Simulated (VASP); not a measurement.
# O2 in VASP: single point with LDA

Aim: the single point of O2 with LDA.

Program: VASP 6.6.1. These are calculated values, not measurements. Logs are shortened: lines on timing, memory, paths and dates and some standing lists are left out, and cuts for length are marked.

**1. The cell of the first run**

The cell holds a molecule in a box, 2 atoms: a = 9.000 Å, b = 9.500 Å, c = 10.000 Å, α = 90.00°, β = 90.00°, γ = 90.00°.

**2. Single point, LDA, collinear spin, ferromagnetic start**

File INCAR:

```
  PREC = Accurate
  ENCUT = 520
  EDIFF = 1E-6
  ISMEAR = -1
  SIGMA = 0.02
  LREAL = F
  LASPH = T
  NELM = 200
  ALGO = Normal
  ISIF = 2
  LWAVE = F
  LCHARG = F
  ISPIN = 2
  MAGMOM = 1 1
  LORBIT = 11
  GGA = CA
  NBANDS = 17
  GGA_COMPAT = F
  NELMDL = -8
```

File KPOINTS:

```
regular mesh
0
Gamma
  1 1 1
```

File POSCAR:

```
O
1.0
    9.0000000000      0.0000000000      0.0000000000
    0.0000000000      9.5000000000      0.0000000000
    0.0000000000      0.0000000000     10.0000000000
O
2
Direct
    0.5000000000      0.5000000000      0.4400034000
    0.5000000000      0.5000000000      0.5599966000
```

Potentials or basis: VASP PAW LDA potentials, release 64 (O).

Run with:

```bash
> cat potpaw_LDA.64/O/POTCAR > POTCAR
> mpirun -np 1 vasp_gam > vasp.out
```

OUTCAR:

```text
PREC = Accurate
   ENCUT = 520
   EDIFF = 1E-6
   ISMEAR = -1
   LREAL = F
   LASPH = T
   NELM = 200
   ISIF = 2
   ISPIN = 2
   LORBIT = 11
   GGA = CA
   NELMDL = -8

 ion  position               nearest neighbor table
   1  0.500  0.500  0.440-   2 1.20
   2  0.500  0.500  0.560-   1 1.20

  LATTYP: Found a simple orthorhombic cell.
 ALAT       =     9.0000000000
 B/A-ratio  =     1.0555555556
 C/A-ratio  =     1.1111111111

  Lattice vectors:

 A1 = (   9.0000000000,   0.0000000000,   0.0000000000)
 A2 = (   0.0000000000,   9.5000000000,   0.0000000000)
 A3 = (   0.0000000000,   0.0000000000,  10.0000000000)

Analysis of symmetry for initial positions (statically):
=====================================================================
 Subroutine PRICEL returns:
 Original cell was already a primitive cell.

 Routine SETGRP: Setting up the symmetry group for a
 simple orthorhombic supercell.

 Subroutine GETGRP returns: Found  8 space group operations
 (whereof  8 operations were pure point group operations)
 out of a pool of  8 trial point group operations.

The static configuration has the point symmetry D_2h.

Analysis of symmetry for dynamics (positions and initial velocities):
=====================================================================
 Subroutine PRICEL returns:
 Original cell was already a primitive cell.

 Routine SETGRP: Setting up the symmetry group for a
 simple orthorhombic supercell.

 Subroutine GETGRP returns: Found  8 space group operations
 (whereof  8 operations were pure point group operations)
 out of a pool of  8 trial point group operations.

The dynamic configuration has the point symmetry D_2h.

Analysis of structural, dynamic, and magnetic symmetry:
=====================================================================
 Subroutine PRICEL returns:
 Original cell was already a primitive cell.

 Routine SETGRP: Setting up the symmetry group for a
 simple orthorhombic supercell.

 Subroutine GETGRP returns: Found  8 space group operations
 (whereof  8 operations were pure point group operations)
 out of a pool of  8 trial point group operations.

The overall configuration has the point symmetry D_2h.

 Subroutine INISYM returns: Found  8 space group operations
 (whereof  8 operations are pure point group operations),
 and found     1 'primitive' translations

----------------------------------------------------------------------------------------

                                     Primitive cell

  volume of cell :     855.0000

  direct lattice vectors                    reciprocal lattice vectors
     9.000000000  0.000000000  0.000000000     0.111111111  0.000000000  0.000000000
     0.000000000  9.500000000  0.000000000     0.000000000  0.105263158  0.000000000
     0.000000000  0.000000000 10.000000000     0.000000000  0.000000000  0.100000000

  length of vectors
     9.000000000  9.500000000 10.000000000     0.111111111  0.105263158  0.100000000

  position of ions in fractional coordinates (direct lattice)
     0.500000000  0.500000000  0.440003400
     0.500000000  0.500000000  0.559996600

  ion indices of the primitive-cell ions
   primitive index   ion index
                 1           1
                 2           2

----------------------------------------------------------------------------------------

 KPOINTS: regular mesh

Automatic generation of k-mesh.
 Grid dimensions read from file:
 generate k-points for:    1    1    1

 Generating k-lattice:

  Cartesian coordinates                     Fractional coordinates (reciprocal lattice)
     0.111111111  0.000000000  0.000000000     1.000000000  0.000000000  0.000000000
     0.000000000  0.105263158  0.000000000     0.000000000  1.000000000  0.000000000
     0.000000000  0.000000000  0.100000000     0.000000000  0.000000000  1.000000000

  Length of vectors
     0.111111111  0.105263158  0.100000000

  Shift w.r.t. Gamma in fractional coordinates (k-lattice)
     0.000000000  0.000000000  0.000000000

 Subroutine IBZKPT returns following result:
 ===========================================

 Found      1 irreducible k-points:

 Following reciprocal coordinates:
            Coordinates               Weight
  0.000000  0.000000  0.000000      1.000000
   k-points           NKPTS =      1   k-points in BZ     NKDIM =      1   number of bands    NBANDS=     17
   number of dos      NEDOS =    301   number of ions     NIONS =      2
   total plane-waves  NPLWV = 403200
   dimension x,y,z NGX =    70 NGY =   72 NGZ =   80
   dimension x,y,z NGXF=   140 NGYF=  144 NGZF=  160
   ions per type =               2
   NGX,Y,Z   is equivalent  to a cutoff of  12.93, 12.60, 13.30 a.u.
   NGXF,Y,Z  is equivalent  to a cutoff of  25.86, 25.20, 26.60 a.u.
 SYSTEM =  unknown system
   PREC   = accura    normal or accurate (medium, high low for compatibility)
   ISTART =      0    job   : 0-new  1-cont  2-samecut
   ICHARG =      2    charge: 1-file 2-atom 10-const
   ISPIN  =      2    spin polarized calculation?
   LNONCOLLINEAR =      F non collinear calculations
   LSORBIT =      F    spin-orbit coupling
   LASPH  =      T    aspherical Exc in radial PAW
   ENCUT  =  520.0 eV  38.22 Ry    6.18 a.u.  16.73 17.66 18.59*2*pi/ulx,y,z
   NELM   =    200;   NELMIN=  2; NELMDL= -8     # of ELM steps
   EDIFF  = 0.1E-05   stopping-criterion for ELM
   LREAL  =      F    real-space projection
   EDIFFG = 0.1E-04   stopping-criterion for IOM
   NSW    =      0    number of steps for IOM
   IBRION =     -1    ionic relax: 0-MD 1-quasi-New 2-CG
   NFREE  =      0    steps in history (QN), initial steepest desc. (CG)
   ISIF   =      2    stress and relaxation
   ISYM   =      2    0-nonsym 1-usesym 2-fastsym
   POTIM  = 0.5000    time-step for ionic-motion
   TEBEG  =    0.0;   TEEND  =   0.0 temperature during run
   PSTRESS=    0.0 pullay stress
   NELECT =      12.0000    total number of electrons
   NUPDOWN=      -1.0000    fix difference up-down
   EMIN   =  10.00;   EMAX   =-10.00  energy-range for DOS
   EFERMI =   0.00;   METHOD = LEGACY
   ISMEAR =    -1;   SIGMA  =   0.02  broadening in eV -4-tet -1-fermi 0-gaus
   EFERMI_NEDOS =   21; number of points for ismear=-14 and -15
   IALGO  =     38    algorithm
   IMIX   =      4    mixing-type and parameters
     AMIX     =   0.40;   BMIX     =  1.00
     AMIX_MAG =   1.60;   BMIX_MAG =  1.00
  volume/ion in A,a.u.               =     427.50      2884.91
  Fermi-wavevector in a.u.,A,eV,Ry     =   0.394893  0.746240  2.121703  0.155941
  Thomas-Fermi vector in A             =   1.339966
   LORBIT       =     11    0 simple, 1 ext, 2 COOP (PROOUT), +10 PAW based schemes
   GGA     = CA    functional components
   LHFCALC =     F    Hartree Fock is set to
   AEXX    =    0.0000 exact exchange contribution
   IVDW    =     0    specifies the selected vdW correction
   LEPSILON=     F    determine dielectric tensor
   LRPA    =     F    only Hartree local field effects (RPA)
 spin polarized calculation
  energy-cutoff  :      520.00
  volume of cell :      855.00
 maximum number of plane-waves:     11510
 NGX is ok and might be reduce to    70

 number of electron      12.0000002 magnetization       2.0000000

 Free energy of the ion-electron system (eV)
  ---------------------------------------------------
  ext. energy  EPLUGINS =         0.00000000
  ---------------------------------------------------
  free energy    TOTEN  =       -10.45790221 eV

  energy without entropy =      -10.45790221  energy(sigma->0) =      -10.45790221

 E-fermi :  -6.0917     XC(G=0):  -0.6129

 val. band max:       -6.6786977855   @ k =   0.0000   0.0000   0.0000
 cond. band min:      -4.7136164267   @ k =   0.0000   0.0000   0.0000
 fundamental gap:      1.9650813588
 Fermi energy:        -6.0917158026

 spin component 1

 k-point     1 :       0.0000    0.0000    0.0000
  band No.  band energies     occupation
      1     -33.1479      1.00000
      2     -20.0297      1.00000
      3     -13.6453      1.00000
      4     -13.6453      1.00000
      5     -13.6299      1.00000
      6      -6.6787      1.00000
      7      -6.6787      1.00000
      8      -0.2248      0.00000
      9       1.0263      0.00000
     10       1.2898      0.00000
     11       1.3412      0.00000
     12       1.5030      0.00000
     13       1.5855      0.00000
     14       1.7651      0.00000
     15       2.5259      0.00000
     16       2.8964      0.00000
     17       2.9096      0.00000
 Fermi energy:        -6.0917158026

 spin component 2

 k-point     1 :       0.0000    0.0000    0.0000
  band No.  band energies     occupation
      1     -31.9305      1.00000
      2     -18.4099      1.00000
      3     -12.5339      1.00000
      4     -11.9997      1.00000
      5     -11.9997      1.00000
      6      -4.7136      0.00000
      7      -4.7136      0.00000
      8      -0.1787      0.00000
      9       1.1397      0.00000
     10       1.3246      0.00000
     11       1.3941      0.00000
     12       1.5616      0.00000
     13       1.6044      0.00000
     14       1.7896      0.00000
     15       2.7127      0.00000
     16       2.9483      0.00000
     17       2.9536      0.00000

------------------------ aborting loop because EDIFF is reached ----------------------------------------

  FORCE on cell =-STRESS in cart. coord.  units (eV):
  Direction    XX          YY          ZZ          XY          YZ          ZX
  --------------------------------------------------------------------------------------
  -------------------------------------------------------------------------------------
  Total       -0.0684361     -0.0683452      2.0478637      0.0000000      0.0000000      0.0000000
  in kB       -0.1282418     -0.1280715      3.8374746      0.0000000      0.0000000      0.0000000
  external PRESSURE =       1.1937204 kB  Pullay stress =       0.0000000 kB

 VOLUME and BASIS-vectors are now :
 -----------------------------------------------------------------------------
  energy-cutoff  :      520.00
  volume of cell :      855.00
      direct lattice vectors                 reciprocal lattice vectors
     9.000000000  0.000000000  0.000000000     0.111111111  0.000000000  0.000000000
     0.000000000  9.500000000  0.000000000     0.000000000  0.105263158  0.000000000
     0.000000000  0.000000000 10.000000000     0.000000000  0.000000000  0.100000000

 POSITION                                       TOTAL-FORCE (eV/Angst)
 -----------------------------------------------------------------------------------
      4.50000      4.75000      4.40003         0.000000      0.000000     -1.775046
      4.50000      4.75000      5.59997         0.000000      0.000000      1.775046
 -----------------------------------------------------------------------------------
    total drift:                                0.000000      0.000000      0.000000

  FREE ENERGIE OF THE ION-ELECTRON SYSTEM (eV)
  ---------------------------------------------------
  free  energy   TOTEN  =       -10.4579022111 eV

  energy  without entropy=      -10.4579022111  energy(sigma->0) =      -10.45790221

 total charge

# of ion       s       p       d       tot
------------------------------------------
    1        1.602   3.321   0.000   4.924
    2        1.602   3.321   0.000   4.924
--------------------------------------------------
tot          3.205   6.643   0.000   9.847

 magnetization (x)

# of ion       s       p       d       tot
------------------------------------------
    1        0.008   0.795   0.000   0.803
    2        0.008   0.795   0.000   0.803
--------------------------------------------------
tot          0.016   1.590   0.000   1.606
```

It took 68 s on 1 thread of Intel Xeon 8481C, shared host; peak memory 0.64 GiB.

What came out:

```
Free energy                                           : -10.4579 eV
Largest force                                         : 1.775 eV/Å
Gap between the frontier levels                       : 1.97 eV
Net moment                                            : 2.00 μB per cell
Site moments                                          : O +0.80 μB
Valence electrons inside the program's atomic spheres : O 4.92
```

Forces in eV/Å, atoms in the order of the input:
```
O    0.000  0.000 -1.775
O    0.000  0.000  1.775
```

Caveat: the standard files for N, O and F lose accuracy on very short bonds.
